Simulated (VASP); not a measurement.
# MnO (Fm-3m) in VASP: single point with PBE

Aim: the single point of MnO with PBE.

All numbers are computed with VASP 6.6.1; they aren't measurements. Logs are shortened: lines on timing, memory, paths and dates and some standing lists are left out, and cuts for length are marked.

## Step 1: The cell of the first run

It takes space group Fm-3m (No. 225, cubic). Conventional cell: a = 4.075 Å, b = 4.075 Å, c = 4.075 Å, α = 90.00°, β = 90.00°, γ = 90.00°. Within 2.7 Å of Mn (site symmetry m-3m) lie 6 O at 2.04 Å. O (site symmetry m-3m) has 6 Mn at 2.04 Å within 2.7 Å.

## Step 2: Single point, PBE (8.46 Å³/atom)

Input file INCAR:

```
SYSTEM = MnO
PREC = Accurate
ENCUT = 700
EDIFF = 1E-6
ISMEAR = 0
SIGMA = 0.05
LREAL = .False.
LASPH = .True.
NELM = 120
ALGO = Normal
ISIF = 2
LWAVE = .False.
LCHARG = .False.
GGA = PE
NBANDS = 18
GGA_COMPAT = .False.
```

Input file KPOINTS:

```
Automatic mesh
0
Gamma
  14 14 14
  0 0 0
```

Input file POSCAR:

```
MnO
1.0
    0.0000000000      2.0373341943      2.0373341943
    2.0373341943      0.0000000000      2.0373341943
    2.0373341943      2.0373341943      0.0000000000
Mn O
1 1
Direct
    0.0000000000      0.0000000000      0.0000000000
    0.5000000000      0.5000000000      0.5000000000
```

Potentials or basis: VASP PAW PBE potentials, release 64 (Mn_sv, O).

Run with:

```console
$ cat potpaw_PBE.64/Mn_sv/POTCAR potpaw_PBE.64/O/POTCAR > POTCAR
$ mpirun -np 1 vasp_std > vasp.out
```

OUTCAR:

```text
SYSTEM = MnO
   PREC = Accurate
   ENCUT = 700
   EDIFF = 1E-6
   ISMEAR = 0
   LREAL = .False.
   LASPH = .True.
   NELM = 120
   ISIF = 2
   GGA = PE

 ion  position               nearest neighbor table
   1  0.000  0.000  0.000-   2 2.04   2 2.04   2 2.04   2 2.04   2 2.04   2 2.04
   2  0.500  0.500  0.500-   1 2.04   1 2.04   1 2.04   1 2.04   1 2.04   1 2.04

  LATTYP: Found a face centered cubic cell.
 ALAT       =     4.0746683886

  Lattice vectors:

 A1 = (   0.0000000000,   2.0373341943,   2.0373341943)
 A2 = (   2.0373341943,   0.0000000000,   2.0373341943)
 A3 = (   2.0373341943,   2.0373341943,   0.0000000000)

Analysis of symmetry for initial positions (statically):
=====================================================================
 Subroutine PRICEL returns:
 Original cell was already a primitive cell.

 Routine SETGRP: Setting up the symmetry group for a
 face centered cubic supercell.

 Subroutine GETGRP returns: Found 48 space group operations
 (whereof 48 operations were pure point group operations)
 out of a pool of 48 trial point group operations.

The static configuration has the point symmetry O_h .

Analysis of symmetry for dynamics (positions and initial velocities):
=====================================================================
 Subroutine PRICEL returns:
 Original cell was already a primitive cell.

 Routine SETGRP: Setting up the symmetry group for a
 face centered cubic supercell.

 Subroutine GETGRP returns: Found 48 space group operations
 (whereof 48 operations were pure point group operations)
 out of a pool of 48 trial point group operations.

The dynamic configuration has the point symmetry O_h .

 Subroutine INISYM returns: Found 48 space group operations
 (whereof 48 operations are pure point group operations),
 and found     1 'primitive' translations

----------------------------------------------------------------------------------------

                                     Primitive cell

  volume of cell :      16.9129

  direct lattice vectors                    reciprocal lattice vectors
     0.000000000  2.037334194  2.037334194    -0.245418744  0.245418744  0.245418744
     2.037334194  0.000000000  2.037334194     0.245418744 -0.245418744  0.245418744
     2.037334194  2.037334194  0.000000000     0.245418744  0.245418744 -0.245418744

  length of vectors
     2.881225649  2.881225649  2.881225649     0.425077735  0.425077735  0.425077735

  position of ions in fractional coordinates (direct lattice)
     0.000000000  0.000000000  0.000000000
     0.500000000  0.500000000  0.500000000

  ion indices of the primitive-cell ions
   primitive index   ion index
                 1           1
                 2           2

----------------------------------------------------------------------------------------

 KPOINTS: Automatic mesh

Automatic generation of k-mesh.
 Grid dimensions read from file:
 generate k-points for:   14   14   14

 Generating k-lattice:

  Cartesian coordinates                     Fractional coordinates (reciprocal lattice)
    -0.017529910  0.017529910  0.017529910     0.071428571  0.000000000  0.000000000
     0.017529910 -0.017529910  0.017529910     0.000000000  0.071428571  0.000000000
     0.017529910  0.017529910 -0.017529910     0.000000000  0.000000000  0.071428571

  Length of vectors
     0.030362695  0.030362695  0.030362695

  Shift w.r.t. Gamma in fractional coordinates (k-lattice)
     0.000000000  0.000000000  0.000000000

 Subroutine IBZKPT returns following result:
 ===========================================

 Found    104 irreducible k-points:

 Following reciprocal coordinates:
            Coordinates               Weight
  0.000000  0.000000  0.000000      1.000000
  0.071429  0.000000  0.000000      8.000000
  0.142857  0.000000  0.000000      8.000000
  0.214286  0.000000  0.000000      8.000000
  0.285714  0.000000  0.000000      8.000000
  0.357143  0.000000  0.000000      8.000000
[... 16 lines left out ...]
  0.214286  0.142857  0.000000     24.000000
  0.285714  0.142857  0.000000     24.000000
 [... further k-points ...]
   k-points           NKPTS =    104   k-points in BZ     NKDIM =    104   number of bands    NBANDS=     18
   number of dos      NEDOS =    301   number of ions     NIONS =      2
   total plane-waves  NPLWV =  21952
   dimension x,y,z NGX =    28 NGY =   28 NGZ =   28
   dimension x,y,z NGXF=    56 NGYF=   56 NGZF=   56
   ions per type =               1   1
   NGX,Y,Z   is equivalent  to a cutoff of  16.16, 16.16, 16.16 a.u.
   NGXF,Y,Z  is equivalent  to a cutoff of  32.31, 32.31, 32.31 a.u.
 SYSTEM =  MnO
   PREC   = accura    normal or accurate (medium, high low for compatibility)
   ISTART =      0    job   : 0-new  1-cont  2-samecut
   ICHARG =      2    charge: 1-file 2-atom 10-const
   ISPIN  =      1    spin polarized calculation?
   LNONCOLLINEAR =      F non collinear calculations
   LSORBIT =      F    spin-orbit coupling
   LASPH  =      T    aspherical Exc in radial PAW
   ENCUT  =  700.0 eV  51.45 Ry    7.17 a.u.   6.22  6.22  6.22*2*pi/ulx,y,z
   NELM   =    120;   NELMIN=  2; NELMDL= -5     # of ELM steps
   EDIFF  = 0.1E-05   stopping-criterion for ELM
   LREAL  =      F    real-space projection
[... 7 lines left out ...]
   TEBEG  =    0.0;   TEEND  =   0.0 temperature during run
   PSTRESS=    0.0 pullay stress
   NELECT =      21.0000    total number of electrons
   NUPDOWN=      -1.0000    fix difference up-down
   EMIN   =  10.00;   EMAX   =-10.00  energy-range for DOS
   EFERMI =   0.00;   METHOD = LEGACY
   ISMEAR =     0;   SIGMA  =   0.05  broadening in eV -4-tet -1-fermi 0-gaus
   EFERMI_NEDOS =   21; number of points for ismear=-14 and -15
   IALGO  =     38    algorithm
   IMIX   =      4    mixing-type and parameters
     AMIX     =   0.40;   BMIX     =  1.00
     AMIX_MAG =   1.60;   BMIX_MAG =  1.00
  volume/ion in A,a.u.               =       8.46        57.07
  Fermi-wavevector in a.u.,A,eV,Ry     =   1.759580  3.325124 42.125289  3.096121
  Thomas-Fermi vector in A             =   2.828514
   LORBIT       =      0    0 simple, 1 ext, 2 COOP (PROOUT), +10 PAW based schemes
   GGA     = PE    functional components
   LHFCALC =     F    Hartree Fock is set to
   AEXX    =    0.0000 exact exchange contribution
   IVDW    =     0    specifies the selected vdW correction
   LEPSILON=     F    determine dielectric tensor
   LRPA    =     F    only Hartree local field effects (RPA)
 non-spin polarized calculation
 Gauss-broadening in eV      SIGMA  =   0.05
  energy-cutoff  :      700.00
  volume of cell :       16.91
 maximum number of plane-waves:       725
 NGX is ok and might be reduce to    28
   NGX = 13   NGY = 13   NGZ = 13

 number of electron      21.0000004 magnetization

 Free energy of the ion-electron system (eV)
  ---------------------------------------------------
  ext. energy  EPLUGINS =         0.00000000
  ---------------------------------------------------
  free energy    TOTEN  =       -14.94587526 eV

  energy without entropy =      -14.93894854  energy(sigma->0) =      -14.94241190

 E-fermi :  12.8954     XC(G=0): -13.6253

 val. band max:       12.8928730018   @ k =   0.4286   0.2857   0.0000
 cond. band min:      12.9019018115   @ k =  -0.4286   0.1429   0.0714
 fundamental gap:      0.0090288097
 Fermi energy:        12.8953787866

 k-point     1 :       0.0000    0.0000    0.0000
  band No.  band energies     occupation
      1     -66.6552      2.00000
      2     -35.3747      2.00000
      3     -35.3747      2.00000
      4     -35.3747      2.00000
      5      -9.5882      2.00000
      6       7.9954      2.00000
[... 10 lines left out ...]
     17      32.4954      0.00000
     18      32.4954      0.00000

 k-point     2 :       0.0714    0.0000    0.0000
  band No.  band energies     occupation
      1     -66.6539      2.00000
      2     -35.3852      2.00000
      3     -35.3758      2.00000
      4     -35.3758      2.00000
      5      -9.5206      2.00000
      6       7.5983      2.00000
[... 10 lines left out ...]
     17      32.3802      0.00000
     18      32.6400      0.00000

 k-point     3 :       0.1429    0.0000    0.0000
  band No.  band energies     occupation
      1     -66.6503      2.00000
      2     -35.4148      2.00000
      3     -35.3789      2.00000
      4     -35.3789      2.00000
      5      -9.3265      2.00000
      6       6.6681      2.00000
[... 10 lines left out ...]
     17      31.9045      0.00000
     18      33.1130      0.00000

 k-point     4 :       0.2143    0.0000    0.0000
  band No.  band energies     occupation
      1     -66.6450      2.00000
      2     -35.4574      2.00000
      3     -35.3835      2.00000
      4     -35.3834      2.00000
      5      -9.0330      2.00000
      6       5.5659      2.00000
[... 10 lines left out ...]
     17      30.9406      0.00000
     18      33.8401      0.00000

 k-point     5 :       0.2857    0.0000    0.0000
  band No.  band energies     occupation
      1     -66.6392      2.00000
      2     -35.5043      2.00000
      3     -35.3885      2.00000
      4     -35.3885      2.00000
      5      -8.6857      2.00000
      6       4.5071      2.00000
[... 10 lines left out ...]
     17      29.7456      0.00000
     18      34.6422      0.00000

 k-point     6 :       0.3571    0.0000    0.0000
  band No.  band energies     occupation
      1     -66.6339      2.00000
      2     -35.5464      2.00000
      3     -35.3930      2.00000
      4     -35.3930      2.00000
      5      -8.3489      2.00000
      6       3.6315      2.00000
[... 307 lines left out ...]
 k-point    21 :      -0.0714    0.0714    0.0000
  band No.  band energies     occupation
      1     -66.6518      2.00000
      2     -35.3996      2.00000
      3     -35.3819      2.00000
      4     -35.3757      2.00000
      5      -9.4120      2.00000
      6       6.9976      2.00000
[... 10 lines left out ...]
     17      32.5988      0.00000
     18      33.2263      0.00000

 k-point    22 :       0.1429    0.1429    0.0000
  band No.  band energies     occupation
      1     -66.6486      2.00000
      2     -35.4118      2.00000
      3     -35.3882      2.00000
      4     -35.3882      2.00000
      5      -9.2582      2.00000
      6       6.0785      2.00000
[... 10 lines left out ...]
     17      31.1805      0.00000
     18      32.6563      0.00000

 k-point    23 :       0.2143    0.1429    0.0000
  band No.  band energies     occupation
      1     -66.6447      2.00000
      2     -35.4391      2.00000
      3     -35.3948      2.00000
      4     -35.3925      2.00000
      5      -9.0621      2.00000
      6       5.4427      2.00000
[... 10 lines left out ...]
     17      30.6729      0.00000
     18      31.9408      0.00000

 k-point    24 :       0.2857    0.1429    0.0000
  band No.  band energies     occupation
      1     -66.6396      2.00000
      2     -35.4773      2.00000
      3     -35.4010      2.00000
      4     -35.3975      2.00000
      5      -8.7927      2.00000
      6       4.7883      2.00000
[... 10 lines left out ...]
     17      30.0118      0.00000
     18      32.5491      0.00000

 [... further k-points ...]

------------------------ aborting loop because EDIFF is reached ----------------------------------------

  FORCE on cell =-STRESS in cart. coord.  units (eV):
  Direction    XX          YY          ZZ          XY          YZ          ZX
  --------------------------------------------------------------------------------------
  -------------------------------------------------------------------------------------
  Total        0.4556342      0.4556342      0.4556342      0.0000000      0.0000000     -0.0000000
  in kB       43.1628422     43.1628422     43.1628422      0.0000000      0.0000000     -0.0000000
  external PRESSURE =      43.1628422 kB  Pullay stress =       0.0000000 kB

 VOLUME and BASIS-vectors are now :
 -----------------------------------------------------------------------------
  energy-cutoff  :      700.00
  volume of cell :       16.91
      direct lattice vectors                 reciprocal lattice vectors
     0.000000000  2.037334194  2.037334194    -0.245418744  0.245418744  0.245418744
     2.037334194  0.000000000  2.037334194     0.245418744 -0.245418744  0.245418744
     2.037334194  2.037334194  0.000000000     0.245418744  0.245418744 -0.245418744

 POSITION                                       TOTAL-FORCE (eV/Angst)
 -----------------------------------------------------------------------------------
      0.00000      0.00000      0.00000         0.000000      0.000000      0.000000
      2.03733      2.03733      2.03733        -0.000000     -0.000000     -0.000000
 -----------------------------------------------------------------------------------
    total drift:                                0.000000      0.000000      0.000000

  FREE ENERGIE OF THE ION-ELECTRON SYSTEM (eV)
  ---------------------------------------------------
  free  energy   TOTEN  =       -14.9458752637 eV

  energy  without entropy=      -14.9389485372  energy(sigma->0) =      -14.94241190
```

Wall time 46 s (1 thread of Intel Xeon Platinum 8488C (Sapphire Rapids), shared host); peak memory 0.19 GiB.

Results:

- Free energy: -14.9459 eV
- Pressure: 4.3 GPa
- Band gap on the k mesh: zero (an odd number of electrons rules out a gap without spin polarisation)

Caveat: the cell stands under pressure; an odd number of electrons without spin polarisation forces a metal; a magnetic or distorted state may lie lower; the run has no spin polarisation; semilocal functionals often make such compounds metallic where correlation or magnetic order opens a gap, which also shifts bond lengths.
